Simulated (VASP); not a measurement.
# Zr11Os4 (Fm-3m) in VASP: single point with PBE

Aim: the single point of Zr11Os4 with PBE.

All numbers are computed with VASP 6.6.1; they aren't measurements. Logs are shortened: lines on timing, memory, paths and dates and some standing lists are left out, and cuts for length are marked.

### Step 1. The cell of the first run

Symmetry: Fm-3m, No. 225, cubic system. The conventional cell has a = 13.493 Å, b = 13.493 Å, c = 13.493 Å, α = 90.00°, β = 90.00°, γ = 90.00°. Zr (site symmetry 4mm) has 5 Os at 2.70 to 3.44 Å and 8 Zr at 3.15 to 3.32 Å within 3.6 Å. Zr (site symmetry 3m) has 4 Os at 2.73 to 2.99 Å and 9 Zr at 3.10 to 3.32 Å within 3.6 Å. Within 3.6 Å of Zr (site symmetry 3m) lie 3 Os at 2.76 Å and 9 Zr at 3.10 to 3.31 Å. Within 3.6 Å of Os (site symmetry m-3m) lie 6 Zr at 2.70 Å. Within 3.6 Å of Os (site symmetry m-3m) lie 8 Zr at 2.73 Å. Os (site symmetry mmm) has 12 Zr at 2.76 to 3.44 Å within 3.6 Å.

### Step 2. Single point, PBE

Contents of INCAR:

```
SYSTEM = Zr11Os4
ALGO = Fast
EDIFF = 1E-6
ENCUT = 520
GGA = PE
ISIF = 2
ISMEAR = 0
LASPH = .True.
LCHARG = .False.
LREAL = Auto
LUSENCCL = .False.
LWAVE = .False.
NBANDS = 185
NELM = 60
PREC = Accurate
SIGMA = 0.1
```

Contents of KPOINTS:

```
k-points
0
Gamma
  6 6 6
  0 0 0
```

Contents of POSCAR:

```
Zr11Os4
1.0
    0.0000000000      6.7462522605      6.7462522605
    6.7462522605      0.0000000000      6.7462522605
    6.7462522605      6.7462522605      0.0000000000
Zr Os
22 8
Direct
    0.7996562850      0.7996562850      0.2003437150
    0.2003437150      0.7996562850      0.2003437150
    0.7996562850      0.2003437150      0.2003437150
    0.2003437150      0.2003437150      0.7996562850
    0.7996562850      0.2003437150      0.7996562850
    0.2003437150      0.7996562850      0.7996562850
    0.6166846293      0.6166846293      0.1499461122
    0.6166846293      0.1499461122      0.6166846293
    0.1499461122      0.6166846293      0.6166846293
    0.6166846293      0.6166846293      0.6166846293
    0.3833153707      0.3833153707      0.8500538878
    0.3833153707      0.8500538878      0.3833153707
    0.8500538878      0.3833153707      0.3833153707
    0.3833153707      0.3833153707      0.3833153707
    0.8368100040      0.8368100040      0.4895699881
    0.8368100040      0.4895699881      0.8368100040
    0.4895699881      0.8368100040      0.8368100040
    0.8368100040      0.8368100040      0.8368100040
    0.1631899960      0.1631899960      0.5104300119
    0.1631899960      0.5104300119      0.1631899960
    0.5104300119      0.1631899960      0.1631899960
    0.1631899960      0.1631899960      0.1631899960
    0.0000000000      0.0000000000      0.0000000000
    0.5000000000      0.5000000000      0.5000000000
    0.0000000000      0.0000000000      0.5000000000
    0.5000000000      0.0000000000      0.5000000000
    0.0000000000      0.5000000000      0.5000000000
    0.5000000000      0.5000000000      0.0000000000
    0.0000000000      0.5000000000      0.0000000000
    0.5000000000      0.0000000000      0.0000000000
```

Potentials or basis: VASP PAW PBE potentials, release 64 (Zr_sv, Os).

Started as:

```console
cat potpaw_PBE.64/Zr_sv/POTCAR potpaw_PBE.64/Os/POTCAR > POTCAR
mpirun -np 1 vasp_std > vasp.out
```

OUTCAR:

```text
SYSTEM = Zr11Os4
   EDIFF = 1E-6
   ENCUT = 520
   GGA = PE
   ISIF = 2
   ISMEAR = 0
   LASPH = .True.
   LREAL = Auto
   NELM = 60
   PREC = Accurate

 ion  position               nearest neighbor table
   1  0.800  0.800  0.200-  23 2.70  18 3.15  21 3.15  20 3.15  15 3.15   7 3.32  10 3.32  13 3.32
                            12 3.32  26 3.44  27 3.44  29 3.44  30 3.44   3 3.82   5 3.82   6 3.82
   2  0.200  0.800  0.200-  23 2.70  22 3.15  15 3.15  17 3.15  20 3.15  12 3.32  14 3.32   9 3.32
                             7 3.32  25 3.44  27 3.44  28 3.44  30 3.44   3 3.82   4 3.82   6 3.82
   3  0.800  0.200  0.200-  23 2.70  22 3.15  15 3.15  16 3.15  21 3.15  13 3.32  14 3.32   8 3.32
                             7 3.32  25 3.44  26 3.44  28 3.44  29 3.44   2 3.82   4 3.82   5 3.82
   4  0.200  0.200  0.800-  23 2.70  22 3.15  16 3.15  17 3.15  19 3.15  11 3.32  14 3.32   9 3.32
                             8 3.32  26 3.44  27 3.44  29 3.44  30 3.44   3 3.82   5 3.82   6 3.82
   5  0.800  0.200  0.800-  23 2.70  18 3.15  21 3.15  19 3.15  16 3.15   8 3.32  10 3.32  13 3.32
                            11 3.32  25 3.44  27 3.44  28 3.44  30 3.44   3 3.82   4 3.82   6 3.82
   6  0.200  0.800  0.800-  23 2.70  18 3.15  20 3.15  19 3.15  17 3.15   9 3.32  10 3.32  12 3.32
                            11 3.32  25 3.44  26 3.44  28 3.44  29 3.44   2 3.82   4 3.82   5 3.82
   7  0.617  0.617  0.150-  24 2.73  29 2.99  30 2.99  28 2.99  18 3.10  17 3.10  16 3.10  13 3.15
                            12 3.15  14 3.15   1 3.32   2 3.32   3 3.32
   8  0.617  0.150  0.617-  24 2.73  25 2.99  30 2.99  26 2.99  18 3.10  17 3.10  15 3.10  13 3.15
                            11 3.15  14 3.15   5 3.32   4 3.32   3 3.32
   9  0.150  0.617  0.617-  24 2.73  25 2.99  29 2.99  27 2.99  18 3.10  16 3.10  15 3.10  12 3.15
[... 12 lines left out ...]
                             1 3.15  16 3.31  17 3.31  18 3.31
  16  0.837  0.490  0.837-  29 2.76  28 2.76  27 2.76  10 3.10   7 3.10   9 3.10   3 3.15   4 3.15
                             5 3.15  15 3.31  17 3.31  18 3.31
  17  0.490  0.837  0.837-  30 2.76  28 2.76  26 2.76  10 3.10   7 3.10   8 3.10   2 3.15   4 3.15
                             6 3.15  15 3.31  16 3.31  18 3.31
  18  0.837  0.837  0.837-  25 2.76  29 2.76  30 2.76   7 3.10   8 3.10   9 3.10   1 3.15   5 3.15
                             6 3.15  15 3.31  16 3.31  17 3.31
  19  0.163  0.163  0.510-  25 2.76  26 2.76  27 2.76  14 3.10  12 3.10  13 3.10   5 3.15   6 3.15
                             4 3.15  20 3.31  21 3.31  22 3.31
  20  0.163  0.510  0.163-  29 2.76  28 2.76  27 2.76  14 3.10  11 3.10  13 3.10   1 3.15   6 3.15
                             2 3.15  19 3.31  21 3.31  22 3.31
  21  0.510  0.163  0.163-  30 2.76  28 2.76  26 2.76  14 3.10  11 3.10  12 3.10   1 3.15   5 3.15
                             3 3.15  19 3.31  20 3.31  22 3.31
  22  0.163  0.163  0.163-  25 2.76  29 2.76  30 2.76  11 3.10  12 3.10  13 3.10   2 3.15   3 3.15
                             4 3.15  19 3.31  20 3.31  21 3.31
  23  0.000  0.000  0.000-   1 2.70   2 2.70   3 2.70   4 2.70   5 2.70   6 2.70
  24  0.500  0.500  0.500-   7 2.73   8 2.73   9 2.73  11 2.73  12 2.73  13 2.73  10 2.73  14 2.73

  25  0.000  0.000  0.500-  15 2.76  19 2.76  18 2.76  22 2.76   8 2.99   9 2.99  12 2.99  13 2.99
                             2 3.44   3 3.44   5 3.44   6 3.44
  26  0.500  0.000  0.500-  17 2.76  21 2.76  19 2.76  15 2.76  10 2.99  14 2.99  12 2.99   8 2.99
                             1 3.44   3 3.44   4 3.44   6 3.44
  27  0.000  0.500  0.500-  16 2.76  20 2.76  19 2.76  15 2.76  10 2.99  14 2.99  13 2.99   9 2.99
                             1 3.44   2 3.44   4 3.44   5 3.44
[... 215 lines left out ...]
   LHFCALC =     F    Hartree Fock is set to
   AEXX    =    0.0000 exact exchange contribution
   IVDW    =     0    specifies the selected vdW correction
   LEPSILON=     F    determine dielectric tensor
   LRPA    =     F    only Hartree local field effects (RPA)
 non-spin polarized calculation
 RMM-DIIS sequential band-by-band and
 Gauss-broadening in eV      SIGMA  =   0.10
  energy-cutoff  :      520.00
  volume of cell :      614.07
 maximum number of plane-waves:     16590
   NGX = 35   NGY = 35   NGZ = 35

 number of electron     328.0000008 magnetization

 Free energy of the ion-electron system (eV)
  ---------------------------------------------------
  ext. energy  EPLUGINS =         0.00000000
  ---------------------------------------------------
  free energy    TOTEN  =      -286.81845251 eV

  energy without entropy =     -286.67879495  energy(sigma->0) =     -286.74862373

 E-fermi :   8.9539     XC(G=0): -11.7079

 val. band max:        8.9505025807   @ k =   0.5000   0.5000   0.0000
 cond. band min:       8.9585902612   @ k =   0.5000   0.0000   0.0000
 fundamental gap:      0.0080876804
 Fermi energy:         8.9538910510

 k-point     1 :       0.0000    0.0000    0.0000
  band No.  band energies     occupation
      1     -39.9541      2.00000
      2     -39.9433      2.00000
      3     -39.9433      2.00000
      4     -39.9433      2.00000
      5     -39.9404      2.00000
      6     -39.9404      2.00000
[... 2853 lines left out ...]
    175       9.7419      0.00000
    176       9.7743      0.00000
 [bands above 176 left out]

------------------------ aborting loop because EDIFF is reached ----------------------------------------

  FORCE on cell =-STRESS in cart. coord.  units (eV):
  Direction    XX          YY          ZZ          XY          YZ          ZX
  --------------------------------------------------------------------------------------
  -------------------------------------------------------------------------------------
  Total       -0.1197281     -0.1197281     -0.1197281      0.0000000      0.0000000     -0.0000000
  in kB       -0.3123841     -0.3123841     -0.3123841      0.0000000      0.0000000     -0.0000000
  external PRESSURE =      -0.3123841 kB  Pullay stress =       0.0000000 kB

 VOLUME and BASIS-vectors are now :
 -----------------------------------------------------------------------------
  energy-cutoff  :      520.00
  volume of cell :      614.07
      direct lattice vectors                 reciprocal lattice vectors
     0.000000000  6.746252261  6.746252261    -0.074115224  0.074115224  0.074115224
     6.746252261  0.000000000  6.746252261     0.074115224 -0.074115224  0.074115224
     6.746252261  6.746252261  0.000000000     0.074115224  0.074115224 -0.074115224

 POSITION                                       TOTAL-FORCE (eV/Angst)
 -----------------------------------------------------------------------------------
      6.74625      6.74625     10.78937        -0.000000      0.000000      0.007022
      6.74625      2.70314      6.74625        -0.000000     -0.007022     -0.000000
      2.70314      6.74625      6.74625        -0.007022      0.000000     -0.000000
      6.74625      6.74625      2.70314        -0.000000      0.000000     -0.007022
      6.74625     10.78937      6.74625        -0.000000      0.007022     -0.000000
     10.78937      6.74625      6.74625         0.007022      0.000000     -0.000000
[... 22 lines left out ...]
      3.37313      0.00000      3.37313        -0.000000      0.000000     -0.000000
      0.00000      3.37313      3.37313        -0.000000      0.000000      0.000000
 -----------------------------------------------------------------------------------
    total drift:                               -0.000000      0.000000      0.000000

  FREE ENERGIE OF THE ION-ELECTRON SYSTEM (eV)
  ---------------------------------------------------
  free  energy   TOTEN  =      -286.8184525090 eV

  energy  without entropy=     -286.6787949463  energy(sigma->0) =     -286.74862373
```

OSZICAR:

```text
N       E                     dE             d eps       ncg     rms          rms(c)
DAV:   1     0.380464046691E+04    0.38046E+04   -0.16895E+05  5920   0.177E+03
DAV:   2     0.164802131392E+03   -0.36398E+04   -0.35700E+04  6088   0.585E+02
DAV:   3    -0.244800810821E+03   -0.40960E+03   -0.39451E+03  9408   0.146E+02
[... 24 lines left out ...]
RMM:  28    -0.286818447023E+03   -0.31624E-05   -0.33694E-05  8200   0.102E-02    0.558E-03
RMM:  29    -0.286818449291E+03   -0.22675E-05   -0.24277E-05  7606   0.881E-03    0.591E-03
RMM:  30    -0.286818450874E+03   -0.15837E-05   -0.17261E-05  7101   0.772E-03    0.611E-03
RMM:  31    -0.286818451799E+03   -0.92495E-06   -0.12776E-05  6862   0.681E-03    0.615E-03
RMM:  32    -0.286818452509E+03   -0.70956E-06   -0.95720E-06  6443   0.600E-03
   1 F= -.28681845E+03 E0= -.28674862E+03  d E =-.139658E+00
```

stdout:

```text
Offloading initialized ...    1 GPUs detected
 POSCAR found type information on POSCAR ZrOs
 POSCAR found :  2 types and      30 ions
[... 56 lines left out ...]
 num prob  num prob  num prob WARNING in EDDRMM: call to ZHEGV failed, returncode =   6  3     40
 num prob  num prob  num prob  num prob  num prob  num prob  num prob  num prob WARNING in EDDRMM: call to ZHEGV failed, returncode =   6  3     55
 num prob WARNING in EDDRMM: call to ZHEGV failed, returncode =   6  3     49
 num prob  num prob  num prob  num prob  num prob  num prob  num prob  num prob  num prob  num prob  num prob  num prob  num prob WARNING in EDDRMM: call to ZHEGV failed, returncode =   8  4     37
 num prob  num prob  num prob  num prob  num prob  num prob  num prob  num prob  num prob WARNING in EDDRMM: call to ZHEGV failed, returncode =   6  3     45
 num prob  num prob RMM:  31    -0.286818451799E+03   -0.92495E-06   -0.12776E-05  6862   0.681E-03    0.615E-03
 num
```

Wall time 17 min (1 × NVIDIA H100 80GB with 1 thread of AMD EPYC 7R13 (Zen 3), shared host); peak memory 2.4 GiB.

Results:

```yaml
Free_energy: -286.8185 eV
Pressure: 0.0 GPa
Largest_force: 0.013 eV/Å
Band_gap_on_the_k_mesh: zero (bands 164 and 165 overlap by 0.36 eV)
```

Forces on the atoms (eV/Å):
```
Zr   0.000  0.000  0.007
Zr   0.000 -0.007  0.000
Zr  -0.007  0.000  0.000
Zr   0.000  0.000 -0.007
Zr   0.000  0.007  0.000
Zr   0.007  0.000  0.000
Zr  -0.008 -0.008  0.008
Zr  -0.008  0.008 -0.008
Zr   0.008 -0.008 -0.008
Zr   0.008  0.008  0.008
Zr   0.008  0.008 -0.008
Zr   0.008 -0.008  0.008
Zr  -0.008  0.008  0.008
Zr  -0.008 -0.008 -0.008
Zr  -0.003 -0.003  0.003
Zr  -0.003  0.003 -0.003
Zr   0.003 -0.003 -0.003
Zr   0.003  0.003  0.003
Zr   0.003  0.003 -0.003
Zr   0.003 -0.003  0.003
Zr  -0.003  0.003  0.003
Zr  -0.003 -0.003 -0.003
Os   0.000  0.000  0.000
Os   0.000  0.000  0.000
Os   0.000  0.000  0.000
Os   0.000  0.000  0.000
Os   0.000  0.000  0.000
Os   0.000  0.000  0.000
Os   0.000  0.000  0.000
Os   0.000  0.000  0.000
```

Caveat: spin-orbit coupling is left out, which moves the levels of the heavy elements.
